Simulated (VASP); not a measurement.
Input of a VASP 6.6.1 run:

INCAR

```
SYSTEM = AlSi10O24
PREC = Accurate
ENCUT = 520
EDIFF = 1E-6
ISMEAR = -1
SIGMA = 0.01
LREAL = Auto
LASPH = .True.
NELM = 200
ALGO = Normal
ISIF = 2
LWAVE = .False.
LCHARG = .True.
ISPIN = 2
MAGMOM = 0 0 0 0 0 0 0 0 0 0 0 0.07 0 0 0 0 0.66 0.08 0 0 0 0 0.03 0 0 0 0 0 0 0 0 0 0 0 0.01
LORBIT = 11
NUPDOWN = 1.0
GGA = PE
LELF = .True.
LVHAR = .True.
NELECT = 191.0
NBANDS = 120
GGA_COMPAT = .False.
```

File KPOINTS:

```
Automatic mesh
0
Gamma
  1 1 1
  0.25 0.25 0.25
```

Contents of POSCAR:

```
AlSi10O24
1.0
   -2.5104095100      4.3481568300      5.5092742100
    5.0208190300      0.0000000000      5.5092742100
    5.0208190300      8.6963136500      0.0000000000
Si Al O
10 1 24
Direct
    0.4089772493      0.9420453566      0.0284447859
   -0.0037441137     -0.0041954076      0.2700517815
    0.5122637298      0.5021305056     -0.0034744648
    0.0827546577      0.5489441592      0.4603810225
    0.6018921062      0.0750246450      0.2023826185
    0.4072305073      0.8965444958      0.5414860915
    0.9337438288      0.4194522031      0.8008434003
    0.0116190710     -0.0068242471      0.7565323333
    0.0951704531      0.5724053218      0.9866137871
    0.6051104490      0.0675935876      0.6914710198
    0.7612272361      0.3876048530      0.4055400640
   -0.1055897404      0.4834518544      0.4652860871
    0.5627589305      0.9797981607      0.0923638389
    0.0471036687      0.7927873629      0.3887273386
    0.5690128659      0.3097215763      0.1240517378
    0.1903105651      0.0160084448      0.1250791842
    0.6270645581      0.5445137214      0.2806601805
    0.2912738727      0.4330787095      0.3935074859
    0.8319563237      0.9912273874      0.1961044067
    0.4513921735      0.7120532742      0.0353803980
    0.9208453091      0.1749431323      0.3417189512
    0.4663274426      0.0247918768      0.3659708324
    0.9935417259      0.5668785169      0.1500006568
    0.0258115206      0.4390190365      0.9186693100
    0.5539153595      0.9270250854      0.6233345949
    0.0815402920      0.7997498407      0.8781298984
    0.6157009849      0.2743079007      0.5817258623
    0.1839003533      0.0297962163      0.6084488940
    0.6976248955      0.5116848513      0.8520886946
    0.3356803482      0.4776692563      0.9507025084
    0.8176911514      0.9613252174      0.7343884883
    0.4111560093      0.6794849301      0.5692455895
    0.9536184926      0.1857094408      0.8210559699
    0.4420011090      0.0658746825      0.8554323313
    1.0358753715      0.5340521127      0.6422430990
```

Potentials or basis: VASP PAW PBE potentials, release 64 (Si, Al, O).

Launch:

```bash
$ cat potpaw_PBE.64/Si/POTCAR potpaw_PBE.64/Al/POTCAR potpaw_PBE.64/O/POTCAR > POTCAR
$ mpirun -np 1 vasp_std > vasp.out
```

(1) What does it give for the largest force?

## Answers

(1) 0.160 eV/Å.

Caveat: the k points lie up to 0.92 Å⁻¹ apart, too coarse for converged energies, forces and pressures; the cell carries a net charge on a neutralising background, which shifts energy and pressure; the total moment is fixed, so each spin has its own Fermi level and the state may be an excited one.

Timing: the PBE single point behind this (35 atoms in its input) needed 4.8 min on one MPI rank of virtual AMD Turin. The host was shared, so the time is rough.
